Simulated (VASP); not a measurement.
Wanted: the native input for a VASP 6.6.1 run.

* Task: relaxation of cell and atoms
* Functional: PBE
* Potentials or basis: VASP PAW PBE potentials, release 64 (Sn_d, Pb_d, O)
* Cutoff: 600 eV
* k mesh: 8 × 8 × 6
* Occupations: gaussian, width 0.02 eV
* Spin: no spin polarisation
* Dipole correction: no
* Further INCAR settings: ALGO = Normal; EDIFF = 1e-06; IBRION = 2; EDIFFG = -0.01; NSW = 100; ISIF = 3

The structure of SnPbO2 lies in POSCAR:

```
SnPbO2
1.0
    3.9442365448      0.0000000000      0.0000000000
    0.0000000000      3.9442365448      0.0000000000
    0.0000000000      0.0000000000      5.1908830665
Sn Pb O
1 1 2
Direct
    0.5000000000      0.5000000000      0.2157673215
    0.0000000000      0.0000000000      0.7609302578
    0.5000000000      0.0000000000      0.0116512104
    0.0000000000      0.5000000000      0.0116512104
```

The input as run:

INCAR

```
PREC = Accurate
ENCUT = 600
EDIFF = 1E-6
ISMEAR = 0
SIGMA = 0.02
LREAL = False
LASPH = True
NELM = 80
ALGO = Normal
ISIF = 3
LWAVE = False
LCHARG = False
GGA = PE
IBRION = 2
NSW = 100
EDIFFG = -0.01
```

KPOINTS

```
regular mesh
0
Gamma
  8 8 6
```

Potentials or basis: VASP PAW PBE potentials, release 64 (Sn_d, Pb_d, O).

Command:

```bash
$ cat potpaw_PBE.64/Sn_d/POTCAR potpaw_PBE.64/Pb_d/POTCAR potpaw_PBE.64/O/POTCAR > POTCAR
$ mpirun -np 1 vasp_std > vasp.out
```

It gave:

| Property | Result |
| --- | --- |
| Relaxed volume | 20.23 Å³/atom |
| Relaxed cell | a = 3.947 Å, b = 3.947 Å, c = 5.196 Å, α = 90.00°, β = 90.00°, γ = 90.00° |
| Space group after relaxing (to 0.1 Å) | P4mm (No. 99) |
| Energy gained by relaxing | 0.1 meV/atom |
| Ionic steps | 3 |
| Pressure after relaxing | 0.0 GPa |
| Largest force after relaxing | 0.009 eV/Å |
| Band gap on the k mesh | 1.04 eV (least direct gap 2.07 eV) |

Caveat: spin-orbit coupling is left out, which moves the levels of the heavy elements.

It took 4.7 min on 1 thread of Intel(R) Xeon(R) Processor (Emerald Rapids) (shared host), peak memory 0.32 GiB.
